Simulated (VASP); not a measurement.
# InAs in VASP: further runs

InAs is run at these levels: PBE+D3(BJ); tasks: single point.

Program: VASP 6.6.1. These are calculated values, not measurements. Logs are shortened: lines on timing, memory, paths and dates and some standing lists are left out, and cuts for length are marked.

## (1) The cell of the first run

The cell holds a slab with vacuum, 4 atoms: a = 4.335 Å, b = 4.335 Å, c = 18.839 Å, α = 90.00°, β = 90.00°, γ = 120.00°.

## (2) Single point, PBE+D3(BJ) (layers slid over each other, then relaxed in part)

INCAR reads:

```
PREC = Accurate
ENCUT = 400
EDIFF = 1E-6
ISMEAR = 0
SIGMA = 0.05
LREAL = F
LASPH = T
NELM = 120
ALGO = Normal
ISIF = 2
LWAVE = F
LCHARG = T
LDIPOL = T
IDIPOL = 3
DIPOL = 0.5 0.5 0.343
GGA = PE
IVDW = 12
LELF = T
LVHAR = T
LVACPOTAV = T
NBANDS = 26
GGA_COMPAT = F
NELMDL = -8
```

KPOINTS reads:

```
regular mesh
0
Gamma
  6 6 1
```

POSCAR reads:

```
InAs
1.0
    4.3353545871      0.0000000000      0.0000000000
   -2.1676772936      3.7545272069      0.0000000000
    0.0000000000      0.0000000000     18.8390631830
In As
2 2
Direct
    0.3333333334      0.6666666667      0.2869026772
    1.1111111111      1.2222222222      0.4581939984
    0.6666666666      0.3333333333      0.2388653807
    0.7777777778      1.5555555556      0.3870539722
```

Potentials or basis: VASP PAW PBE potentials, release 64 (In_d, As).

The run is started by

```sh
$ cat potpaw_PBE.64/In_d/POTCAR potpaw_PBE.64/As/POTCAR > POTCAR
$ mpirun -np 1 vasp_std > vasp.out
```

OUTCAR:

```text
PREC = Accurate
   ENCUT = 400
   EDIFF = 1E-6
   ISMEAR = 0
   LREAL = F
   LASPH = T
   NELM = 120
   ISIF = 2
   GGA = PE
   IVDW = 12
   NELMDL = -8
 IVDW          = 12

 ion  position               nearest neighbor table
   1  0.333  0.667  0.287-   3 2.66   3 2.66   3 2.66   4 2.90   4 2.90   2 3.63
   2  0.111  0.222  0.458-   4 2.84   4 2.84   4 2.84   1 3.63
   3  0.667  0.333  0.239-   1 2.66   1 2.66   1 2.66   4 2.91
   4  0.778  0.556  0.387-   2 2.84   2 2.84   2 2.84   1 2.90   1 2.90   3 2.91

  LATTYP: Found a hexagonal cell.
 ALAT       =     4.3353545871
 C/A-ratio  =     4.3454492140

  Lattice vectors:

 A1 = (   4.3353545871,   0.0000000000,   0.0000000000)
 A2 = (  -2.1676772936,   3.7545272069,   0.0000000000)
 A3 = (   0.0000000000,   0.0000000000,  18.8390631830)

Analysis of symmetry for initial positions (statically):
=====================================================================
 Subroutine PRICEL returns:
 Original cell was already a primitive cell.

 Routine SETGRP: Setting up the symmetry group for a
 hexagonal supercell.

 Subroutine GETGRP returns: Found  2 space group operations
 (whereof  2 operations were pure point group operations)
 out of a pool of 24 trial point group operations.

The static configuration has the point symmetry C_1h.

Analysis of symmetry for dynamics (positions and initial velocities):
=====================================================================
 Subroutine PRICEL returns:
 Original cell was already a primitive cell.

 Routine SETGRP: Setting up the symmetry group for a
 hexagonal supercell.

 Subroutine GETGRP returns: Found  2 space group operations
 (whereof  2 operations were pure point group operations)
 out of a pool of 24 trial point group operations.

The dynamic configuration has the point symmetry C_1h.

 Subroutine INISYM returns: Found  2 space group operations
 (whereof  2 operations are pure point group operations),
 and found     1 'primitive' translations

----------------------------------------------------------------------------------------

                                     Primitive cell

  volume of cell :     306.6473

  direct lattice vectors                    reciprocal lattice vectors
     4.335354587  0.000000000  0.000000000     0.230661640  0.133172560  0.000000000
    -2.167677294  3.754527207  0.000000000     0.000000000  0.266345120  0.000000000
     0.000000000  0.000000000 18.839063183     0.000000000  0.000000000  0.053081196

  length of vectors
     4.335354587  4.335354587 18.839063183     0.266345120  0.266345120  0.053081196

  position of ions in fractional coordinates (direct lattice)
     0.333333333  0.666666667  0.286902677
     0.111111111  0.222222222  0.458193998
     0.666666667  0.333333333  0.238865381
     0.777777778  0.555555556  0.387053972

  ion indices of the primitive-cell ions
   primitive index   ion index
                 1           1
                 2           2
                 3           3
                 4           4

----------------------------------------------------------------------------------------

 KPOINTS: regular mesh

Automatic generation of k-mesh.
 Grid dimensions read from file:
 generate k-points for:    6    6    1

 Generating k-lattice:

  Cartesian coordinates                     Fractional coordinates (reciprocal lattice)
     0.038443607  0.022195427  0.000000000     0.166666667  0.000000000  0.000000000
     0.000000000  0.044390853  0.000000000     0.000000000  0.166666667  0.000000000
     0.000000000  0.000000000  0.053081196     0.000000000  0.000000000  1.000000000

  Length of vectors
     0.044390853  0.044390853  0.053081196

  Shift w.r.t. Gamma in fractional coordinates (k-lattice)
     0.000000000  0.000000000  0.000000000

 Subroutine IBZKPT returns following result:
 ===========================================

 Found     13 irreducible k-points:

 Following reciprocal coordinates:
            Coordinates               Weight
  0.000000  0.000000  0.000000      1.000000
  0.166667  0.000000  0.000000      4.000000
  0.000000  0.166667  0.000000      2.000000
  0.333333  0.000000  0.000000      4.000000
  0.000000  0.333333  0.000000      2.000000
  0.500000  0.000000  0.000000      2.000000
  0.000000  0.500000  0.000000      1.000000
  0.166667  0.166667  0.000000      4.000000
 -0.333333  0.166667  0.000000      2.000000
  0.333333  0.166667  0.000000      4.000000
 -0.166667  0.500000  0.000000      4.000000
  0.500000  0.333333  0.000000      4.000000
  0.333333  0.333333  0.000000      2.000000
   k-points           NKPTS =     13   k-points in BZ     NKDIM =     13   number of bands    NBANDS=     26
   number of dos      NEDOS =    301   number of ions     NIONS =      4
   total plane-waves  NPLWV =  98784
   dimension x,y,z NGX =    28 NGY =   28 NGZ =  126
   dimension x,y,z NGXF=    56 NGYF=   56 NGZF=  252
   ions per type =               2   2
   NGX,Y,Z   is equivalent  to a cutoff of  10.74, 10.74, 11.12 a.u.
   NGXF,Y,Z  is equivalent  to a cutoff of  21.47, 21.47, 22.24 a.u.
 SYSTEM =  unknown system
   PREC   = accura    normal or accurate (medium, high low for compatibility)
   ISTART =      0    job   : 0-new  1-cont  2-samecut
   ICHARG =      2    charge: 1-file 2-atom 10-const
   ISPIN  =      1    spin polarized calculation?
   LNONCOLLINEAR =      F non collinear calculations
   LSORBIT =      F    spin-orbit coupling
   LASPH  =      T    aspherical Exc in radial PAW
   ENCUT  =  400.0 eV  29.40 Ry    5.42 a.u.   7.07  7.07 30.72*2*pi/ulx,y,z
   NELM   =    120;   NELMIN=  2; NELMDL= -8     # of ELM steps
   EDIFF  = 0.1E-05   stopping-criterion for ELM
   LREAL  =      F    real-space projection
   EDIFFG = 0.1E-04   stopping-criterion for IOM
   NSW    =      0    number of steps for IOM
   IBRION =     -1    ionic relax: 0-MD 1-quasi-New 2-CG
   NFREE  =      0    steps in history (QN), initial steepest desc. (CG)
   ISIF   =      2    stress and relaxation
   ISYM   =      2    0-nonsym 1-usesym 2-fastsym
   POTIM  = 0.5000    time-step for ionic-motion
   TEBEG  =    0.0;   TEEND  =   0.0 temperature during run
   PSTRESS=    0.0 pullay stress
   NELECT =      36.0000    total number of electrons
   NUPDOWN=      -1.0000    fix difference up-down
   EMIN   =  10.00;   EMAX   =-10.00  energy-range for DOS
   EFERMI =   0.00;   METHOD = LEGACY
   ISMEAR =     0;   SIGMA  =   0.05  broadening in eV -4-tet -1-fermi 0-gaus
   EFERMI_NEDOS =   21; number of points for ismear=-14 and -15
   IALGO  =     38    algorithm
   IMIX   =      4    mixing-type and parameters
     AMIX     =   0.40;   BMIX     =  1.00
     AMIX_MAG =   1.60;   BMIX_MAG =  1.00
  volume/ion in A,a.u.               =      76.66       517.34
  Fermi-wavevector in a.u.,A,eV,Ry     =   0.801609  1.514821  8.742791  0.642577
  Thomas-Fermi vector in A             =   1.909129
   LORBIT       =      0    0 simple, 1 ext, 2 COOP (PROOUT), +10 PAW based schemes
   GGA     = PE    functional components
   LHFCALC =     F    Hartree Fock is set to
   AEXX    =    0.0000 exact exchange contribution
   IVDW    =    12    specifies the selected vdW correction
   LEPSILON=     F    determine dielectric tensor
   LRPA    =     F    only Hartree local field effects (RPA)
 non-spin polarized calculation
 Gauss-broadening in eV      SIGMA  =   0.05
  energy-cutoff  :      400.00
  volume of cell :      306.65
 maximum number of plane-waves:      5613
   NGX = 15   NGY = 15   NGZ = 61

 dipolmoment           0.000000      0.000000      0.035858 electrons x Angstroem

 number of electron      35.9999986 magnetization

 dipolmoment           0.000000      0.000000     -0.018724 electrons x Angstroem

 Free energy of the ion-electron system (eV)
  ---------------------------------------------------
  ext. energy  EPLUGINS =         0.00000000
  ---------------------------------------------------
  free energy    TOTEN  =       -13.75787267 eV

  energy without entropy =      -13.75665459  energy(sigma->0) =      -13.75726363

 E-fermi :  -1.0846     XC(G=0):  -4.0033

 val. band max:       -1.1471561387   @ k =  -0.1667   0.5000   0.0000
 cond. band min:      -1.0472074662   @ k =   0.0000   0.0000   0.0000
 fundamental gap:      0.0999486725
 Fermi energy:        -1.0846001971

 k-point     1 :       0.0000    0.0000    0.0000
  band No.  band energies     occupation
      1     -15.7605      2.00000
      2     -15.7219      2.00000
      3     -15.7165      2.00000
      4     -15.6730      2.00000
      5     -15.6416      2.00000
      6     -15.2663      2.00000
[... 18 lines left out ...]
     25       3.1432      0.00000
     26       3.3355      0.00000

 k-point     2 :       0.1667    0.0000    0.0000
  band No.  band energies     occupation
      1     -15.7728      2.00000
      2     -15.7281      2.00000
      3     -15.7023      2.00000
      4     -15.6805      2.00000
      5     -15.6380      2.00000
      6     -15.2867      2.00000
[... 18 lines left out ...]
     25       3.4704      0.00000
     26       3.6771      0.00000

 k-point     3 :       0.0000    0.1667    0.0000
  band No.  band energies     occupation
      1     -15.7957      2.00000
      2     -15.7124      2.00000
      3     -15.6991      2.00000
      4     -15.6659      2.00000
      5     -15.6491      2.00000
      6     -15.2799      2.00000
[... 18 lines left out ...]
     25       3.4919      0.00000
     26       3.5208      0.00000

 k-point     4 :       0.3333    0.0000    0.0000
  band No.  band energies     occupation
      1     -15.8105      2.00000
      2     -15.7318      2.00000
      3     -15.7011      2.00000
      4     -15.6658      2.00000
      5     -15.6283      2.00000
      6     -15.3191      2.00000
[... 18 lines left out ...]
     25       4.0973      0.00000
     26       4.2358      0.00000

 k-point     5 :       0.0000    0.3333    0.0000
  band No.  band energies     occupation
      1     -15.8451      2.00000
      2     -15.7098      2.00000
      3     -15.6748      2.00000
      4     -15.6635      2.00000
      5     -15.6458      2.00000
      6     -15.3139      2.00000
[... 18 lines left out ...]
     25       4.2505      0.00000
     26       4.3508      0.00000

 k-point     6 :       0.5000    0.0000    0.0000
  band No.  band energies     occupation
      1     -15.8295      2.00000
      2     -15.7428      2.00000
      3     -15.6965      2.00000
      4     -15.6555      2.00000
      5     -15.6208      2.00000
      6     -15.3334      2.00000
[... 18 lines left out ...]
     25       5.0044      0.00000
     26       5.1626      0.00000

 k-point     7 :       0.0000    0.5000    0.0000
  band No.  band energies     occupation
      1     -15.8670      2.00000
      2     -15.7100      2.00000
      3     -15.6733      2.00000
      4     -15.6630      2.00000
      5     -15.6341      2.00000
      6     -15.3290      2.00000
[... 18 lines left out ...]
     25       4.8054      0.00000
     26       5.2264      0.00000

 k-point     8 :       0.1667    0.1667    0.0000
  band No.  band energies     occupation
      1     -15.8148      2.00000
      2     -15.7243      2.00000
      3     -15.6880      2.00000
      4     -15.6647      2.00000
      5     -15.6431      2.00000
      6     -15.3062      2.00000
[... 18 lines left out ...]
     25       3.9965      0.00000
     26       4.1225      0.00000

 k-point     9 :      -0.3333    0.1667    0.0000
  band No.  band energies     occupation
      1     -15.7967      2.00000
      2     -15.7226      2.00000
      3     -15.7065      2.00000
      4     -15.6799      2.00000
      5     -15.6276      2.00000
      6     -15.3098      2.00000
[... 18 lines left out ...]
     25       3.8372      0.00000
     26       4.1383      0.00000

 k-point    10 :       0.3333    0.1667    0.0000
  band No.  band energies     occupation
      1     -15.8261      2.00000
      2     -15.7412      2.00000
      3     -15.6917      2.00000
      4     -15.6571      2.00000
      5     -15.6309      2.00000
      6     -15.3270      2.00000
[... 18 lines left out ...]
     25       4.2847      0.00000
     26       4.9778      0.00000

 k-point    11 :      -0.1667    0.5000    0.0000
  band No.  band energies     occupation
      1     -15.8472      2.00000
      2     -15.7256      2.00000
      3     -15.6714      2.00000
      4     -15.6651      2.00000
      5     -15.6389      2.00000
      6     -15.3244      2.00000
[... 18 lines left out ...]
     25       4.4155      0.00000
     26       5.0072      0.00000

 k-point    12 :       0.5000    0.3333    0.0000
  band No.  band energies     occupation
      1     -15.8231      2.00000
      2     -15.7421      2.00000
      3     -15.6933      2.00000
      4     -15.6644      2.00000
      5     -15.6233      2.00000
      6     -15.3278      2.00000
[... 18 lines left out ...]
     25       4.3530      0.00000
     26       5.0059      0.00000

 k-point    13 :       0.3333    0.3333    0.0000
  band No.  band energies     occupation
      1     -15.8302      2.00000
      2     -15.7457      2.00000
      3     -15.6802      2.00000
      4     -15.6618      2.00000
      5     -15.6345      2.00000
      6     -15.3275      2.00000
[... 18 lines left out ...]
     25       4.3530      0.00000
     26       5.4556      0.00000

------------------------ aborting loop because EDIFF is reached ----------------------------------------

 Edisp (eV)   -0.90293

 E8    (eV) :    -0.4376

  FORCE on cell =-STRESS in cart. coord.  units (eV):
  Direction    XX          YY          ZZ          XY          YZ          ZX
  --------------------------------------------------------------------------------------
  -------------------------------------------------------------------------------------
  Total      -0.23826    -0.49456    -0.00866     0.00000    -0.10154     0.00000
  in kB      -1.24486    -2.58401    -0.04526     0.00000    -0.53055     0.00000
  external pressure =       -1.29 kB  Pullay stress =        0.00 kB

 VOLUME and BASIS-vectors are now :
 -----------------------------------------------------------------------------
  energy-cutoff  :      400.00
  volume of cell :      306.65
      direct lattice vectors                 reciprocal lattice vectors
     4.335354587  0.000000000  0.000000000     0.230661640  0.133172560  0.000000000
    -2.167677294  3.754527207  0.000000000     0.000000000  0.266345120  0.000000000
     0.000000000  0.000000000 18.839063183     0.000000000  0.000000000  0.053081196

 POSITION                                       TOTAL-FORCE (eV/Angst)
 -----------------------------------------------------------------------------------
      0.00000      2.50302      5.40498        -0.000000      0.353126     -0.004818
     -0.00000      0.83434      8.63195         0.000000     -0.255558      0.006412
      2.16768      1.25151      4.50000         0.000000     -0.324258     -0.009095
      2.16768      2.08585      7.29173        -0.000000      0.226691      0.007501
 -----------------------------------------------------------------------------------
    total drift:                                0.000001     -0.000770     -0.001384

  FREE ENERGIE OF THE ION-ELECTRON SYSTEM (eV)
  ---------------------------------------------------
  free  energy   TOTEN  =       -14.6607985078 eV

  energy  without entropy=      -14.6595804278  energy(sigma->0) =      -14.66018947

 vacuum level on the upper side and lower side of the slab         3.189         3.397
```

Wall time 2.2 min (1 thread of Intel Xeon 8481C, shared host); peak memory 0.34 GiB.

Results:

```
Free energy                : -14.6608 eV
Largest force              : 0.353 eV/Å
Band gap on the k mesh     : zero (bands 18 and 19 overlap by 0.16 eV)
Dispersion energy per atom : -0.226 eV
```

Forces in eV/Å, atoms in the order of the input:
```
In   0.000  0.353 -0.005
In   0.000 -0.256  0.006
As   0.000 -0.324 -0.009
As   0.000  0.227  0.008
```

Caveat: the cell differs from its parent crystal (layers slid over each other, then relaxed in part); spin-orbit coupling is left out, which moves the levels of the heavy elements.

## (3) Single point, PBE+D3(BJ) (layers slid over each other, then relaxed in part)

INCAR reads:

```
SYSTEM = InAs
PREC = Accurate
ENCUT = 400
EDIFF = 1E-6
ISMEAR = 0
SIGMA = 0.05
LREAL = .FALSE.
LASPH = .TRUE.
NELM = 120
ALGO = Normal
ISIF = 2
LWAVE = .FALSE.
LCHARG = .FALSE.
LDIPOL = .TRUE.
IDIPOL = 3
DIPOL = 0.5 0.5 0.352
GGA = PE
IVDW = 12
NBANDS = 26
GGA_COMPAT = .FALSE.
NELMDL = -8
```

KPOINTS reads:

```
regular mesh
0
G
  6 6 1
  0 0 0
```

POSCAR reads:

```
InAs
1.0
    4.3353545871      0.0000000000      0.0000000000
   -2.1676772936      3.7545272069      0.0000000000
    0.0000000000      0.0000000000     18.8390631830
In As
2 2
Direct
    0.3333333333      0.6666666666      0.2787458687
    1.5555555556      0.7777777778      0.4673791812
    0.6666666667      0.3333333333      0.2388653807
    1.2222222222      1.1111111111      0.4249507442
```

Potentials or basis: VASP PAW PBE potentials, release 64 (In_d, As).

The run is started by

```sh
$ cat potpaw_PBE.64/In_d/POTCAR potpaw_PBE.64/As/POTCAR > POTCAR
$ mpirun -np 1 vasp_std > vasp.out
```

Run time: 1.9 min. Hardware: 1 thread of Intel Xeon 8481C, shared host; peak memory 0.34 GiB.

Results (log left out):

| Property | Result |
| --- | --- |
| Free energy | -14.6817 eV |
| Largest force | 0.195 eV/Å |
| Band gap on the k mesh | 0.33 eV (least direct gap 0.37 eV) |
| Dispersion energy per atom | -0.212 eV |

Forces in eV/Å, atoms in the order of the input:
```
In  -0.136 -0.078  0.003
In   0.155  0.090  0.008
As   0.149  0.086 -0.005
As  -0.168 -0.097 -0.006
```

Levels at points of the mesh, in eV from the valence-band top:
| k point | band 15 | band 16 | band 17 | band 18 | band 19 | band 20 | band 21 | band 22 |
| --- | --- | --- | --- | --- | --- | --- | --- | --- |
| (0.00, 0.00, 0.00) | -0.80 | -0.65 | -0.04 | 0.00 | 0.57 | 0.97 | 2.23 | 4.08 |
| (0.50, 0.00, 0.00) | -2.00 | -1.68 | -1.15 | -0.52 | 0.66 | 1.11 | 2.58 | 3.72 |
| (0.00, 0.50, 0.00) | -1.91 | -1.70 | -1.17 | -0.79 | 0.85 | 1.55 | 2.33 | 3.26 |

Caveat: the cell differs from its parent crystal (layers slid over each other, then relaxed in part); semilocal functionals underestimate gaps, and a narrow one can read as zero; spin-orbit coupling is left out, which moves the levels of the heavy elements.

(Continued in part 2 of 2.)

The gap in the log of VASP goes by the Fermi energy; the results here count the filled bands.